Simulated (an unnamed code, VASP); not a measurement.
## Two plane-wave programs on BN

File INCAR:

```
SYSTEM = BN
PREC = Accurate ; ENCUT = 520
EDIFF = 1E-6 ; ISMEAR = 0
SIGMA = 0.02 ; LREAL = .FALSE.
LASPH = .TRUE. ; NELM = 120
ALGO = Normal ; ISIF = 2
LWAVE = .FALSE. ; LCHARG = .FALSE.
LDIPOL = .TRUE. ; IDIPOL = 3
DIPOL = 0.5 0.5 0.500 ; NBANDS = 11
GGA_COMPAT = .FALSE. ; NELMDL = -8
```

File KPOINTS:

```
Automatic mesh
0
G
  12 12 1
  0 0 0
```

The input POSCAR:

```
BN
1.0
    2.3490000000      0.0000000000      0.0000000000
   -1.1745000000      2.0342936735      0.0000000000
    0.0000000000      0.0000000000     28.0000000000
B N
1 1
Direct
    0.3333333333      0.6666666667      0.5101964286
    0.6666666667      0.3333333333      0.4898035714
```

Input for the unnamed code:

```yaml
crystal:
  lattice:
    - [2.349, 0.0, 0.0]
    - [-1.1745, 2.0342936735, 0.0]
    - [0.0, 0.0, 28.0]
  atoms:
    - { symbol: B, position: [0.3333333333, 0.6666666667, 0.5101964286] }
    - { symbol: "N", position: [0.6666666667, 0.3333333333, 0.4898035714] }
  periodic: [true, true, false]
basis:
  ecutwfc: 420
kpoints:
  mp_grid: { grid: [12, 12, 1] }
hamiltonian:
  xc: lda
scf:
  occupations: { method: gaussian, width: 0.02 }
output:
  forces: true
  stress: true
  eigenvalues: true
```

Alike in both runs: task single point; functional LDA; k mesh 12 × 12 × 1; occupations gaussian, width 0.02 eV; no spin polarisation.

|  | VASP | unnamed code |
| --- | --- | --- |
| version | VASP 6.6.1 | unnamed code |
| potentials or method | VASP PAW LDA potentials, release 64 (B, N), cutoff 520 eV | scalar-relativistic, plane waves, PAW |
| valence electrons in the cell | 8 | 8 |

The unnamed code gave:

| Quantity | Value |
| --- | --- |
| gap on the k mesh at the Fermi level (eV) | 0.15 |
| least direct gap on the mesh (eV) | 0.15 |
| rms of the force components (eV/Å) | 4.933 |

**Question.** What did VASP give for the same quantities?

**Answer.** gap on the k mesh at the Fermi level (eV): 0.16; least direct gap on the mesh (eV): 0.16; rms of the force components (eV/Å): 4.907.

LDA's correlation is that of Perdew and Zunger in VASP and of Perdew and Wang (1992) in the unnamed code. Atom by atom the forces differ by 0.026 eV/Å (rms over components).

Time and hardware:

|  | unnamed code | VASP |
| --- | --- | --- |
| wall time | 1.7 s | not given |
| run on | 1 thread | 1 core |
| processor | Intel Xeon 6975P-C (Granite Rapids) | Intel Xeon Platinum 8375C (Ice Lake) |
| launch command | `dft run input.yaml --threads 1 --pin off --max-ram 3072MiB --backend cpu --events-out ev --progress --plain --runs-dir out` | `mpirun -np 1 vasp_std > vasp.out` |

Each run was timed once on a host shared with other jobs, which can slow it. A time includes anything else that the run computed. The unnamed code was a development build. These times show the scale of the cost.
